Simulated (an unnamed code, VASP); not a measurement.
Zr2AlN3: VASP beside the unnamed code

```
CELL_PARAMETERS angstrom
3.13544 0.00000 0.00000
-1.56772 2.71537 0.00000
0.00000 0.00000 7.78118
ATOMIC_POSITIONS crystal
Zr 0.33333 0.66667 0.16802
Zr 0.66667 0.33333 0.83198
Al 0.00000 0.00000 0.50000
N 0.33333 0.66667 0.64369
N 0.66667 0.33333 0.35631
N 0.00000 0.00000 0.00000
```

Alike in both runs: functional PBE; k mesh 12 × 12 × 6; occupations gaussian, width 0.1 eV; no spin polarisation.

The unnamed code relaxed the structure, and its values are those at the end. VASP's run is a single point on that final structure, the one shown.

|  | VASP | unnamed code |
| --- | --- | --- |
| version | VASP 6.6.1 | unnamed code |
| potentials or method | VASP PAW PBE potentials, release 64 (Zr_sv, Al, N) | scalar-relativistic, plane waves, PAW |
| plane-wave cutoff (eV) | 600 | 420 |
| valence electrons in the cell | 42 | 42 |

VASP gave:

| Item | Value |
| --- | --- |
| gap on the k mesh at the Fermi level (eV) | none |
| pressure (GPa) | 0.0 |
| rms of the force components (eV/Å) | 0.008 |

Q: What did the unnamed code give for the same quantities?

A: gap on the k mesh at the Fermi level (eV): none; pressure (GPa): 0.0; rms of the force components (eV/Å): 0.003.

A gap of «none» marks a metal or a gap that the smearing closes. The functional is the same, so the differences come from potentials, cutoffs and numerics.

Time and hardware:

- unnamed code: 112 s of wall time on 1 thread of an AMD EPYC (Zen 3), started by `dft run input.yaml --threads 1 --pin off --max-ram 2560MiB --backend cpu --events-out ev --progress --plain --runs-dir out`.

Each run was timed once on a shared host, so it is rough. The unnamed code's time covers its whole relaxation, of 4 steps. The unnamed code was a development build. These times show the scale of the cost.
